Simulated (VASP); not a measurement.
The system is Si2Mo.

```xyz
3
Lattice="-1.6021 1.6021 3.9081 1.6021 -1.6021 3.9081 1.6021 1.6021 -3.9081" Properties=species:S:1:pos:R:3 pbc="T T T"
Si    0.0000    0.0000    5.1944
Si    0.0000    0.0000    2.6218
Mo    0.0000    0.0000    0.0000
```

```yaml
Program: VASP 6.6.1
Task: relaxation of cell and atoms
Functional: PBE
Potentials_or_basis: VASP PAW PBE potentials, release 64 (Si, Mo_sv)
Cutoff: 500 eV
k_mesh: 17 × 17 × 17
Occupations: methfessel-paxton, width 0.1 eV
Spin: no spin polarisation
```

At the start: pressure 3.5 GPa; volume 13.38 Å³/atom.

Q: How do energy, volume and symmetry change on relaxing?

A: Over 8 steps the energy falls by 2.6 meV/atom and the volume is 13.59 Å³/atom (+1.6 %); space group I4/mmm (No. 139, to 0.1 Å) before and after.

The path:
```
step  energy change (eV)  largest force (eV/Å)  pressure (GPa)  volume (Å³)
   1              0.0000                0.0934            3.53        40.13
   2              0.0116                0.0949           -5.27        41.86
   3             -0.0076                0.0172           -0.06        40.78
   4             -0.0076                0.0187            0.01        40.77
   5             -0.0077                0.0053            0.05        40.76
   6             -0.0077                0.0060            0.05        40.76
   7             -0.0077                0.0008           -0.06        40.78
   8             -0.0077                0.0026           -0.01        40.77
```

Final structure:
```
CELL_PARAMETERS angstrom
-1.60889 1.60889 3.93749
1.60889 -1.60889 3.93749
1.60889 1.60889 -3.93749
ATOMIC_POSITIONS crystal
Si 0.66490 0.66490 0.00000
Si 0.33510 0.33510 0.00000
Mo 0.00000 0.00000 0.00000
```

Time and hardware: the PBE cell relaxation behind this (3 atoms in its input) needed 13 min of wall time on one MPI rank of Intel Xeon 6975P-C (Granite Rapids). Command: `mpirun -np 1 vasp_std > vasp.out`. The host was shared, so the time is rough.
